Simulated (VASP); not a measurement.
# Li7Cl8 (a cell with a defect) in VASP: relaxation of the atoms with PBEsol

Aim: the relaxation of the atoms of Li7Cl8 (a cell with a defect) with PBEsol.

All numbers are computed with VASP 6.6.1; they aren't measurements. Logs are shortened: lines on timing, memory, paths and dates and some standing lists are left out, and cuts for length are marked.

## (1) The cell of the first run

The cell holds a defect, 15 atoms: a = 7.160 Å, b = 7.160 Å, c = 7.160 Å, α = 60.00°, β = 60.00°, γ = 60.00°.

## (2) Relaxation of the atoms, PBEsol (atoms taken out)

Input file INCAR:

```
SYSTEM = Li7Cl8
PREC = Accurate ; ENCUT = 520
EDIFF = 1E-6 ; ISMEAR = 0
SIGMA = 0.05 ; LREAL = Auto
LASPH = .TRUE. ; NELM = 100
ALGO = Normal ; ISIF = 2
LWAVE = .FALSE. ; LCHARG = .FALSE.
GGA = PS ; IBRION = 2
NSW = 80 ; EDIFFG = -0.02
NELECT = 78.0 ; KPAR = 2
```

Input file KPOINTS:

```
regular mesh
0
G
  4 4 4
  0 0 0
```

Input file POSCAR:

```
Li7Cl8
1.0
    0.0000000000      5.0628218036     -5.0628218036
    5.0628218036      5.0628218036      0.0000000000
    5.0628218036      0.0000000000     -5.0628218036
Li Cl
7 8
Direct
    0.5000000000     -0.2500000000      0.0000000000
    1.0000000000      0.5000000000      0.0000000000
    1.0000000000      0.0000000000      0.0000000000
    0.5000000000      0.5000000000      0.5000000000
    0.5000000000      0.0000000000      0.5000000000
    1.0000000000      0.5000000000      0.5000000000
    1.0000000000      0.0000000000      0.5000000000
    0.2500000000      0.7500000000      0.2500000000
    0.2500000000      0.2500000000      0.2500000000
    0.7500000000      0.7500000000      0.2500000000
    0.7500000000      0.2500000000      0.2500000000
    0.2500000000      0.7500000000      0.7500000000
    0.2500000000      0.2500000000      0.7500000000
    0.7500000000      0.7500000000      0.7500000000
    0.7500000000      0.2500000000      0.7500000000
```

Potentials or basis: VASP PAW PBE potentials, release 64 (Li_sv, Cl).

On the command line:

```
$ cat potpaw_PBE.64/Li_sv/POTCAR potpaw_PBE.64/Cl/POTCAR > POTCAR
$ mpirun -np 2 vasp_std > vasp.out
```

OUTCAR:

```text
SYSTEM = Li7Cl8
   PREC = Accurate
   ENCUT = 520
   EDIFF = 1E-6
   ISMEAR = 0
   LREAL = Auto
   LASPH = .TRUE.
   NELM = 100
   ISIF = 2
   GGA = PS
   IBRION = 2
   NSW = 80
   EDIFFG = -0.02
   NELECT = 78.0

 ion  position               nearest neighbor table
   1  0.500  0.750  0.000-   8 1.79  14 1.79
   2  0.000  0.500  0.000-   9 2.53  10 2.53  11 2.53  12 2.53  13 2.53  14 2.53
   3  0.000  0.000  0.000-   8 2.53  10 2.53  11 2.53  12 2.53  13 2.53  15 2.53
   4  0.500  0.500  0.500-   8 2.53  10 2.53  11 2.53  12 2.53  13 2.53  15 2.53
   5  0.500  0.000  0.500-   9 2.53  10 2.53  11 2.53  12 2.53  13 2.53  14 2.53
   6  0.000  0.500  0.500-   8 2.53   9 2.53  10 2.53  13 2.53  14 2.53  15 2.53
   7  0.000  0.000  0.500-   8 2.53   9 2.53  11 2.53  12 2.53  14 2.53  15 2.53
   8  0.250  0.750  0.250-   1 1.79   3 2.53   4 2.53   6 2.53   7 2.53
   9  0.250  0.250  0.250-   2 2.53   5 2.53   6 2.53   7 2.53
  10  0.750  0.750  0.250-   2 2.53   3 2.53   4 2.53   5 2.53   6 2.53
  11  0.750  0.250  0.250-   2 2.53   3 2.53   4 2.53   5 2.53   7 2.53
  12  0.250  0.750  0.750-   2 2.53   3 2.53   4 2.53   5 2.53   7 2.53
  13  0.250  0.250  0.750-   2 2.53   3 2.53   4 2.53   5 2.53   6 2.53
  14  0.750  0.750  0.750-   1 1.79   2 2.53   5 2.53   6 2.53   7 2.53
  15  0.750  0.250  0.750-   3 2.53   4 2.53   6 2.53   7 2.53

  LATTYP: Found a face centered cubic cell.
 ALAT       =    10.1256436072

  Lattice vectors:

 A1 = (   0.0000000000,   5.0628218036,  -5.0628218036)
 A2 = (   5.0628218036,   5.0628218036,   0.0000000000)
 A3 = (   5.0628218036,   0.0000000000,  -5.0628218036)

Analysis of symmetry for initial positions (statically):
=====================================================================
 Subroutine PRICEL returns:
 Original cell was already a primitive cell.

 Routine SETGRP: Setting up the symmetry group for a
 face centered cubic supercell.

 Subroutine GETGRP returns: Found  8 space group operations
 (whereof  2 operations were pure point group operations)
 out of a pool of 48 trial point group operations.

The static configuration has the point symmetry C_1h.
 The point group associated with its full space group is D_2h.

Analysis of symmetry for dynamics (positions and initial velocities):
=====================================================================
 Subroutine PRICEL returns:
 Original cell was already a primitive cell.

 Routine SETGRP: Setting up the symmetry group for a
 face centered cubic supercell.

 Subroutine GETGRP returns: Found  8 space group operations
 (whereof  2 operations were pure point group operations)
 out of a pool of 48 trial point group operations.

The dynamic configuration has the point symmetry C_1h.
 The point group associated with its full space group is D_2h.

 Subroutine INISYM returns: Found  8 space group operations
 (whereof  2 operations are pure point group operations),
 and found     1 'primitive' translations

----------------------------------------------------------------------------------------

                                     Primitive cell

  volume of cell :     259.5422

  direct lattice vectors                    reciprocal lattice vectors
     0.000000000  5.062821804 -5.062821804    -0.098759154  0.098759154 -0.098759154
     5.062821804  5.062821804  0.000000000     0.098759154  0.098759154  0.098759154
     5.062821804  0.000000000 -5.062821804     0.098759154 -0.098759154 -0.098759154

  length of vectors
     7.159911259  7.159911259  7.159911259     0.171055873  0.171055873  0.171055873

  position of ions in fractional coordinates (direct lattice)
     0.500000000  0.750000000  0.000000000
     0.000000000  0.500000000  0.000000000
     0.000000000  0.000000000  0.000000000
     0.500000000  0.500000000  0.500000000
     0.500000000  0.000000000  0.500000000
     0.000000000  0.500000000  0.500000000
     0.000000000  0.000000000  0.500000000
     0.250000000  0.750000000  0.250000000
     0.250000000  0.250000000  0.250000000
     0.750000000  0.750000000  0.250000000
     0.750000000  0.250000000  0.250000000
     0.250000000  0.750000000  0.750000000
     0.250000000  0.250000000  0.750000000
     0.750000000  0.750000000  0.750000000
     0.750000000  0.250000000  0.750000000

  ion indices of the primitive-cell ions
   primitive index   ion index
                 1           1
                 2           2
                 3           3
                 4           4
                 5           5
                 6           6
                 7           7
                 8           8
                 9           9
                10          10
                11          11
                12          12
                13          13
                14          14
                15          15

----------------------------------------------------------------------------------------

 KPOINTS: regular mesh

Automatic generation of k-mesh.
 Grid dimensions read from file:
 generate k-points for:    4    4    4

 Generating k-lattice:

  Cartesian coordinates                     Fractional coordinates (reciprocal lattice)
    -0.024689789  0.024689789 -0.024689789     0.250000000  0.000000000  0.000000000
     0.024689789  0.024689789  0.024689789     0.000000000  0.250000000  0.000000000
     0.024689789 -0.024689789 -0.024689789     0.000000000  0.000000000  0.250000000

  Length of vectors
     0.042763968  0.042763968  0.042763968

  Shift w.r.t. Gamma in fractional coordinates (k-lattice)
     0.000000000  0.000000000  0.000000000

 Subroutine IBZKPT returns following result:
 ===========================================

 Found     18 irreducible k-points:

 Following reciprocal coordinates:
            Coordinates               Weight
  0.000000  0.000000  0.000000      1.000000
  0.250000  0.000000  0.000000      4.000000
  0.000000  0.250000  0.000000      4.000000
  0.500000  0.000000  0.000000      2.000000
  0.000000  0.500000  0.000000      2.000000
  0.250000  0.250000  0.000000      4.000000
[... 10 lines left out ...]
 -0.250000  0.500000  0.250000      2.000000
  0.250000 -0.250000  0.500000      4.000000
   k-points           NKPTS =     18   k-points in BZ     NKDIM =     18   number of bands    NBANDS=     47
   number of dos      NEDOS =    301   number of ions     NIONS =     15
   total plane-waves  NPLWV = 157464
   dimension x,y,z NGX =    54 NGY =   54 NGZ =   54
   dimension x,y,z NGXF=   108 NGYF=  108 NGZF=  108
   ions per type =               7   8
   NGX,Y,Z   is equivalent  to a cutoff of  12.54, 12.54, 12.54 a.u.
   NGXF,Y,Z  is equivalent  to a cutoff of  25.08, 25.08, 25.08 a.u.
 SYSTEM =  Li7Cl8
   PREC   = accura    normal or accurate (medium, high low for compatibility)
   ISTART =      0    job   : 0-new  1-cont  2-samecut
   ICHARG =      2    charge: 1-file 2-atom 10-const
   ISPIN  =      1    spin polarized calculation?
   LNONCOLLINEAR =      F non collinear calculations
   LSORBIT =      F    spin-orbit coupling
   LASPH  =      T    aspherical Exc in radial PAW
   ENCUT  =  520.0 eV  38.22 Ry    6.18 a.u.  13.31 13.31 13.31*2*pi/ulx,y,z
   NELM   =    100;   NELMIN=  2; NELMDL= -5     # of ELM steps
   EDIFF  = 0.1E-05   stopping-criterion for ELM
   LREAL  =      T    real-space projection
   EDIFFG = -.2E-01   stopping-criterion for IOM
   NSW    =     80    number of steps for IOM
   IBRION =      2    ionic relax: 0-MD 1-quasi-New 2-CG
   NFREE  =      1    steps in history (QN), initial steepest desc. (CG)
   ISIF   =      2    stress and relaxation
   ISYM   =      2    0-nonsym 1-usesym 2-fastsym
   POTIM  = 0.5000    time-step for ionic-motion
   TEBEG  =    0.0;   TEEND  =   0.0 temperature during run
   PSTRESS=    0.0 pullay stress
   NELECT =      78.0000    total number of electrons
   NUPDOWN=      -1.0000    fix difference up-down
   EMIN   =  10.00;   EMAX   =-10.00  energy-range for DOS
   EFERMI =   0.00;   METHOD = LEGACY
   ISMEAR =     0;   SIGMA  =   0.05  broadening in eV -4-tet -1-fermi 0-gaus
   EFERMI_NEDOS =   21; number of points for ismear=-14 and -15
   IALGO  =     38    algorithm
   IMIX   =      4    mixing-type and parameters
     AMIX     =   0.40;   BMIX     =  1.00
     AMIX_MAG =   1.60;   BMIX_MAG =  1.00
  volume/ion in A,a.u.               =      17.30       116.77
  Fermi-wavevector in a.u.,A,eV,Ry     =   1.096572  2.072220 16.360593  1.202470
  Thomas-Fermi vector in A             =   2.232916
   LORBIT       =      0    0 simple, 1 ext, 2 COOP (PROOUT), +10 PAW based schemes
   GGA     = PS    functional components
   LHFCALC =     F    Hartree Fock is set to
   AEXX    =    0.0000 exact exchange contribution
   IVDW    =     0    specifies the selected vdW correction
   LEPSILON=     F    determine dielectric tensor
   LRPA    =     F    only Hartree local field effects (RPA)
 conjugate gradient relaxation of ions
 non-spin polarized calculation
 Gauss-broadening in eV      SIGMA  =   0.05
  energy-cutoff  :      520.00
  volume of cell :      259.54
 maximum number of plane-waves:      7046
 NGX is ok and might be reduce to    54

--------------------------------------- Ionic step        1  -------------------------------------------

 number of electron      78.0000031 magnetization

 Free energy of the ion-electron system (eV)
  ---------------------------------------------------
  ext. energy  EPLUGINS =         0.00000000
  ---------------------------------------------------
  free energy    TOTEN  =       -51.54661492 eV

  energy without entropy =      -51.54661492  energy(sigma->0) =      -51.54661492

------------------------ aborting loop because EDIFF is reached ----------------------------------------

  FORCE on cell =-STRESS in cart. coord.  units (eV):
  Direction    XX          YY          ZZ          XY          YZ          ZX
  --------------------------------------------------------------------------------------
  -------------------------------------------------------------------------------------
  Total       15.0496705     15.0496705      6.7050469     -8.6540106      0.0000000     -0.0000000
  in kB       92.9029818     92.9029818     41.3908630    -53.4219928      0.0000000     -0.0000000
  external PRESSURE =      75.7322756 kB  Pullay stress =       0.0000000 kB
[... 128 lines left out ...]
  FREE ENERGIE OF THE ION-ELECTRON SYSTEM (eV)
  ---------------------------------------------------
  free  energy   TOTEN  =       -52.8191639400 eV

  energy  without entropy=      -52.8191639400  energy(sigma->0) =      -52.81916394

[... ionic steps 4 to 13 ...]

--------------------------------------- Ionic step       14  -------------------------------------------

 number of electron      77.9999998 magnetization

------------------------ aborting loop because EDIFF is reached ----------------------------------------
[... 93 lines left out ...]
--------------------------------------- Ionic step       16  -------------------------------------------

 number of electron      77.9999995 magnetization

 Free energy of the ion-electron system (eV)
  ---------------------------------------------------
  ext. energy  EPLUGINS =         0.00000000
  ---------------------------------------------------
  free energy    TOTEN  =       -53.07000635 eV

  energy without entropy =      -53.07000635  energy(sigma->0) =      -53.07000635

 E-fermi :   0.9867     XC(G=0):  -8.9629

 val. band max:        0.7520594278   @ k =   0.0000   0.0000   0.0000
 cond. band min:       6.7481574828   @ k =   0.0000   0.0000   0.0000
 fundamental gap:      5.9960980550
 Fermi energy:         0.9867050117

 k-point     1 :       0.0000    0.0000    0.0000
  band No.  band energies     occupation
      1     -42.5029      2.00000
      2     -42.5017      2.00000
      3     -42.5013      2.00000
      4     -42.5003      2.00000
      5     -42.4059      2.00000
      6     -42.0267      2.00000
[... 931 lines left out ...]
  FREE ENERGIE OF THE ION-ELECTRON SYSTEM (eV)
  ---------------------------------------------------
  free  energy   TOTEN  =       -53.0700063497 eV

  energy  without entropy=      -53.0700063497  energy(sigma->0) =      -53.07000635

 reached required accuracy - stopping structural energy minimisation
```

Wall time 25 min (2 MPI ranks of AMD EPYC 9R14 (Zen 4), shared host); peak memory 0.46 GiB.

What came out:

```yaml
Free_energy: -53.0700 eV
Energy_gained_by_relaxing: 101.6 meV/atom
Ionic_steps: 16
Largest_force_after_relaxing: 0.006 eV/Å
```

Forces in eV/Å, atoms in the order of the input:
```
Li   0.000  0.000  0.000
Li  -0.003  0.003  0.001
Li   0.003 -0.003 -0.001
Li   0.003 -0.003  0.001
Li  -0.003  0.003 -0.001
Li  -0.003 -0.003  0.000
Li   0.003  0.003  0.000
Cl   0.001 -0.001  0.000
Cl  -0.004  0.004  0.000
Cl   0.000  0.000 -0.006
Cl   0.000  0.000 -0.006
Cl   0.000  0.000  0.006
Cl   0.000  0.000  0.006
Cl  -0.001  0.001  0.000
Cl   0.004 -0.004  0.000
```

The path:
```
step  energy change (eV)  largest force (eV/Å)  pressure (GPa)
   1              0.0000                4.6865            7.57
   2             -1.2173                0.7404            5.98
   3             -1.2725                0.6175            5.86
   4             -1.2751                0.6072            5.86
   5             -1.3530                0.4616            5.84
   6             -1.4809                0.1439            5.91
   7             -1.4866                0.1769            5.97
   8             -1.5008                0.0966            5.88
   9             -1.5134                0.1377            5.69
  10             -1.5144                0.0892            5.72
  11             -1.5184                0.0618            5.73
  12             -1.5222                0.0573            5.76
  13             -1.5223                0.0667            5.76
  14             -1.5226                0.0884            5.79
  15             -1.5230                0.0226            5.78
  16             -1.5234                0.0063            5.77
```

Final structure:
```cif
data_structure
_symmetry_space_group_name_H-M 'P 1'
_symmetry_Int_Tables_number 1
_cell_length_a 7.1599
_cell_length_b 7.1599
_cell_length_c 7.1599
_cell_angle_alpha 60.000
_cell_angle_beta 60.000
_cell_angle_gamma 60.000
_cell_volume 259.54
loop_
_atom_site_label
_atom_site_type_symbol
_atom_site_fract_x
_atom_site_fract_y
_atom_site_fract_z
_atom_site_occupancy
Li1 Li 0.50000 0.75000 0.00000 1
Li2 Li 0.02864 0.48604 0.99927 1
Li3 Li 0.97136 0.01396 0.00073 1
Li4 Li 0.49927 0.48604 0.52864 1
Li5 Li 0.50073 0.01396 0.47136 1
Li6 Li 0.00000 0.47822 0.50000 1
Li7 Li 0.00000 0.02178 0.50000 1
Cl1 Cl 0.20678 0.75000 0.29322 1
Cl2 Cl 0.24137 0.25000 0.25863 1
Cl3 Cl 0.74089 0.74839 0.24089 1
Cl4 Cl 0.74089 0.26983 0.24089 1
Cl5 Cl 0.25911 0.75161 0.75911 1
Cl6 Cl 0.25911 0.23017 0.75911 1
Cl7 Cl 0.79322 0.75000 0.70678 1
Cl8 Cl 0.75863 0.25000 0.74137 1
```

Caveat: the cell carries a net charge on a neutralising background, which shifts energy and pressure; the cell differs from its parent crystal (atoms taken out); the cell is charged against a uniform background, so pressure and absolute levels hang on convention; the cutoff is under 1.25 times the usual one of these potentials, so pressure, stress and relaxed cells hold a basis-set (Pulay) error; the PAW data sets were made with another functional, which shifts forces and pressure a little.
